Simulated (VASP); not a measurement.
# Hg (C2/m) in VASP: further runs, part 2 of 2

VASP 6.6.1. The steps go on from the part before.

## 3. Single point, PBE

This run uses another cell than the first one, of 35.31 Å³/atom.

INCAR

```
PREC     = Accurate       # precision mode
ENCUT    = 520            # plane-wave cutoff, eV
EDIFF    = 1E-7           # SCF threshold, eV
ISMEAR   = 0              # smearing method
SIGMA    = 0.1            # smearing width, eV
LREAL    = F              # projectors in reciprocal space
LASPH    = T              # aspherical terms in the spheres
NELM     = 100            # most SCF steps
ALGO     = Normal         # electronic algorithm
ISIF     = 2              # what is computed and relaxed
LWAVE    = F              # write WAVECAR
LCHARG   = F              # write CHGCAR
GGA      = PE             # functional
NBANDS   = 58             # bands
```

KPOINTS

```
regular mesh
0
Gamma
  4 4 4
```

POSCAR

```
Hg
1.0
    6.2088175979     -4.3882395896      0.0000000000
    6.2088175979      4.3882395896      0.0000000000
   -2.5618033243      0.0000000000      5.1834044953
Hg
8
Direct
    0.8260000000      0.8260000000      0.1740000000
    0.1740000000      0.1740000000      0.8260000000
    0.2480000000      0.2480000000      0.1860000000
    0.7520000000      0.7520000000      0.8140000000
    0.7691000000      0.3029000000      0.1810000000
    0.6971000000      0.2309000000      0.8190000000
    0.2309000000      0.6971000000      0.8190000000
    0.3029000000      0.7691000000      0.1810000000
```

Potentials or basis: VASP PAW PBE potentials, release 64 (Hg).

The run is started by

```sh
cat potpaw_PBE.64/Hg/POTCAR > POTCAR
mpirun -np 1 vasp_std > vasp.out
```

OUTCAR:

```text
PREC = Accurate
   ENCUT = 520
   EDIFF = 1E-7
   ISMEAR = 0
   LREAL = F
   LASPH = T
   NELM = 100
   ISIF = 2
   GGA = PE

 ion  position               nearest neighbor table
   1  0.826  0.826  0.174-   4 1.87   5 3.49   8 3.49
   2  0.174  0.174  0.826-   3 1.87   6 3.49   7 3.49
   3  0.248  0.248  0.186-   2 1.87   5 3.51   8 3.51
   4  0.752  0.752  0.814-   1 1.87   6 3.51   7 3.51
   5  0.769  0.303  0.181-   6 1.88   1 3.49   3 3.51
   6  0.697  0.231  0.819-   5 1.88   2 3.49   4 3.51
   7  0.231  0.697  0.819-   8 1.88   2 3.49   4 3.51
   8  0.303  0.769  0.181-   7 1.88   1 3.49   3 3.51

 -----------------------------------------------------------------------------
|                                                                             |
|           W    W    AA    RRRRR   N    N  II  N    N   GGGG   !!!           |
|           W    W   A  A   R    R  NN   N  II  NN   N  G    G  !!!           |
|           W    W  A    A  R    R  N N  N  II  N N  N  G       !!!           |
|           W WW W  AAAAAA  RRRRR   N  N N  II  N  N N  G  GGG   !            |
|           WW  WW  A    A  R   R   N   NN  II  N   NN  G    G                |
|           W    W  A    A  R    R  N    N  II  N    N   GGGG   !!!           |
|                                                                             |
|     The distance between some ions is very small. Please check the          |
|     nearest-neighbor list in the OUTCAR file.                               |
|     I HOPE YOU KNOW WHAT YOU ARE DOING!                                     |
|                                                                             |
 -----------------------------------------------------------------------------

  LATTYP: Found a base centered monoclinic cell.
 ALAT       =    12.4176351958
 B/A-ratio  =     0.7067754078
 C/A-ratio  =     0.4656211067
 COS(beta)  =    -0.4430719219

  Lattice vectors:

 A1 = (   6.2088175979,  -4.3882395896,   0.0000000000)
 A2 = (   6.2088175979,   4.3882395896,   0.0000000000)
 A3 = (  -2.5618033243,   0.0000000000,   5.1834044953)

Analysis of symmetry for initial positions (statically):
=====================================================================
 Subroutine PRICEL returns:
 Original cell was already a primitive cell.

 Routine SETGRP: Setting up the symmetry group for a
 base centered monoclinic supercell.

 Subroutine GETGRP returns: Found  4 space group operations
 (whereof  4 operations were pure point group operations)
 out of a pool of  4 trial point group operations.

The static configuration has the point symmetry C_2h.

Analysis of symmetry for dynamics (positions and initial velocities):
=====================================================================
 Subroutine PRICEL returns:
 Original cell was already a primitive cell.

 Routine SETGRP: Setting up the symmetry group for a
 base centered monoclinic supercell.

 Subroutine GETGRP returns: Found  4 space group operations
 (whereof  4 operations were pure point group operations)
 out of a pool of  4 trial point group operations.

The dynamic configuration has the point symmetry C_2h.

 Subroutine INISYM returns: Found  4 space group operations
 (whereof  4 operations are pure point group operations),
 and found     1 'primitive' translations

----------------------------------------------------------------------------------------

                                     Primitive cell

  volume of cell :     282.4518
[... 85 lines left out ...]
   dimension x,y,z NGX =    60 NGY =   60 NGZ =   48
   dimension x,y,z NGXF=   120 NGYF=  120 NGZF=   96
   ions per type =               8
   NGX,Y,Z   is equivalent  to a cutoff of  13.12, 13.12, 13.80 a.u.
   NGXF,Y,Z  is equivalent  to a cutoff of  26.24, 26.24, 27.60 a.u.
 SYSTEM =  unknown system
   PREC   = accura    normal or accurate (medium, high low for compatibility)
   ISTART =      0    job   : 0-new  1-cont  2-samecut
   ICHARG =      2    charge: 1-file 2-atom 10-const
   ISPIN  =      1    spin polarized calculation?
   LNONCOLLINEAR =      F non collinear calculations
   LSORBIT =      F    spin-orbit coupling
   LASPH  =      T    aspherical Exc in radial PAW
   ENCUT  =  520.0 eV  38.22 Ry    6.18 a.u.  14.14 14.14 10.75*2*pi/ulx,y,z
   NELM   =    100;   NELMIN=  2; NELMDL= -5     # of ELM steps
   EDIFF  = 0.1E-06   stopping-criterion for ELM
   LREAL  =      F    real-space projection
   EDIFFG = 0.1E-05   stopping-criterion for IOM
   NSW    =      0    number of steps for IOM
   IBRION =     -1    ionic relax: 0-MD 1-quasi-New 2-CG
   NFREE  =      0    steps in history (QN), initial steepest desc. (CG)
   ISIF   =      2    stress and relaxation
   ISYM   =      2    0-nonsym 1-usesym 2-fastsym
   POTIM  = 0.5000    time-step for ionic-motion
   TEBEG  =    0.0;   TEEND  =   0.0 temperature during run
   PSTRESS=    0.0 pullay stress
   NELECT =      96.0000    total number of electrons
   NUPDOWN=      -1.0000    fix difference up-down
   EMIN   =  10.00;   EMAX   =-10.00  energy-range for DOS
   EFERMI =   0.00;   METHOD = LEGACY
   ISMEAR =     0;   SIGMA  =   0.10  broadening in eV -4-tet -1-fermi 0-gaus
   EFERMI_NEDOS =   21; number of points for ismear=-14 and -15
   IALGO  =     38    algorithm
   IMIX   =      4    mixing-type and parameters
     AMIX     =   0.40;   BMIX     =  1.00
     AMIX_MAG =   1.60;   BMIX_MAG =  1.00
  volume/ion in A,a.u.               =      35.31       238.26
  Fermi-wavevector in a.u.,A,eV,Ry     =   1.142485  2.158983 17.759300  1.305272
  Thomas-Fermi vector in A             =   2.279183
   LORBIT       =      0    0 simple, 1 ext, 2 COOP (PROOUT), +10 PAW based schemes
   GGA     = PE    functional components
   LHFCALC =     F    Hartree Fock is set to
   AEXX    =    0.0000 exact exchange contribution
   IVDW    =     0    specifies the selected vdW correction
   LEPSILON=     F    determine dielectric tensor
   LRPA    =     F    only Hartree local field effects (RPA)
 non-spin polarized calculation
 Gauss-broadening in eV      SIGMA  =   0.10
  energy-cutoff  :      520.00
  volume of cell :      282.45
 maximum number of plane-waves:      7620
 NGX is ok and might be reduce to    60

 number of electron      96.0000002 magnetization

 Free energy of the ion-electron system (eV)
  ---------------------------------------------------
  ext. energy  EPLUGINS =         0.00000000
  ---------------------------------------------------
  free energy    TOTEN  =        42.70943267 eV

  energy without entropy =       42.72487469  energy(sigma->0) =       42.71715368

 E-fermi :   0.7600     XC(G=0):  -8.5514

 val. band max:        0.7467064398   @ k =  -0.2500   0.2500   0.0000
 cond. band min:       0.8222963693   @ k =   0.5000   0.2500   0.5000
 fundamental gap:      0.0755899295
 Fermi energy:         0.7600315277

 k-point     1 :       0.0000    0.0000    0.0000
  band No.  band energies     occupation
      1     -11.7066      2.00000
      2     -11.6920      2.00000
      3     -11.6008      2.00000
      4     -11.5941      2.00000
      5     -10.4813      2.00000
      6     -10.4795      2.00000
[... 1453 lines left out ...]
     57       5.5644      0.00000
     58       5.7994      0.00000

------------------------ aborting loop because EDIFF is reached ----------------------------------------

  FORCE on cell =-STRESS in cart. coord.  units (eV):
  Direction    XX          YY          ZZ          XY          YZ          ZX
  --------------------------------------------------------------------------------------
  -------------------------------------------------------------------------------------
  Total       -3.9007729     -5.2742212    321.8234750      0.0000000      0.0000000     -3.1834299
  in kB      -22.1267136    -29.9174511   1825.5089776      0.0000000      0.0000000    -18.0576632
  external PRESSURE =     591.1549376 kB  Pullay stress =       0.0000000 kB

 VOLUME and BASIS-vectors are now :
 -----------------------------------------------------------------------------
  energy-cutoff  :      520.00
  volume of cell :      282.45
      direct lattice vectors                 reciprocal lattice vectors
     6.208817598 -4.388239590  0.000000000     0.080530631 -0.113940907  0.039800799
     6.208817598  4.388239590  0.000000000     0.080530631  0.113940907  0.039800799
    -2.561803324  0.000000000  5.183404495     0.000000000  0.000000000  0.192923396

 POSITION                                       TOTAL-FORCE (eV/Angst)
 -----------------------------------------------------------------------------------
      9.81121      0.00000      0.90191        -0.206212      0.000000     45.520780
      0.04462      0.00000      4.28149         0.206212      0.000000    -45.520780
      2.60308      0.00000      0.96411         0.001312      0.000000     45.573386
      7.25275      0.00000      4.21929        -0.001312      0.000000    -45.573386
      6.19217     -2.04580      0.93820        -0.779612      0.084983     43.744505
      3.66367     -2.04580      4.24521         0.779612      0.084983    -43.744505
      3.66367      2.04580      4.24521         0.779612     -0.084983    -43.744505
      6.19217      2.04580      0.93820        -0.779612     -0.084983     43.744505
 -----------------------------------------------------------------------------------
    total drift:                               -0.000000     -0.000000      0.000000

  FREE ENERGIE OF THE ION-ELECTRON SYSTEM (eV)
  ---------------------------------------------------
  free  energy   TOTEN  =        42.7094326717 eV

  energy  without entropy=       42.7248746868  energy(sigma->0) =       42.71715368
```

It took 4.3 min on 1 thread of Intel Xeon 6975P-C (Granite Rapids), shared host; peak memory 0.56 GiB.

Results:

- Free energy: 42.7094 eV
- Pressure: 59.1 GPa
- Largest force: 45.573 eV/Å
- Band gap on the k mesh: zero (bands 48 and 49 overlap by 1.25 eV)

Forces on the atoms (eV/Å):
```
Hg   -0.206   0.000  45.521
Hg    0.206   0.000 -45.521
Hg    0.001   0.000  45.573
Hg   -0.001   0.000 -45.573
Hg   -0.780   0.085  43.745
Hg    0.780   0.085 -43.745
Hg    0.780  -0.085 -43.745
Hg   -0.780  -0.085  43.745
```

Levels at points of the mesh, in eV from the Fermi level:
| k point | band 45 | band 46 | band 47 | band 48 | band 49 | band 50 | band 51 | band 52 |
| --- | --- | --- | --- | --- | --- | --- | --- | --- |
| (0.00, 0.00, 0.00) | -1.54 | -1.43 | -0.61 | 0.15 | 0.37 | 0.38 | 0.60 | 0.73 |
| (0.50, 0.00, 0.00) | -1.20 | -0.47 | -0.43 | -0.35 | 0.11 | 0.50 | 1.75 | 1.89 |
| (0.50, 0.50, 0.00) | -1.14 | -1.04 | 0.41 | 0.65 | 0.73 | 0.85 | 1.90 | 2.32 |
| (0.00, 0.00, 0.50) | -3.28 | -1.58 | -1.55 | -0.77 | 0.08 | 0.14 | 1.27 | 2.26 |
| (0.50, 0.00, 0.50) | -2.56 | -2.28 | -0.98 | -0.26 | 0.51 | 0.80 | 1.43 | 1.48 |
| (0.50, 0.50, 0.50) | -1.92 | -1.58 | -1.43 | -1.28 | 0.42 | 0.95 | 1.17 | 1.60 |

Caveat: the stress differs along the axes, from -3 to 183 GPa; spin-orbit coupling is left out, which moves the levels of the heavy elements; forces of over 1 eV/Å act on the atoms, so gaps and moduli don't describe the material at rest.

The gap in the log of VASP goes by the Fermi energy; the results here count the filled bands.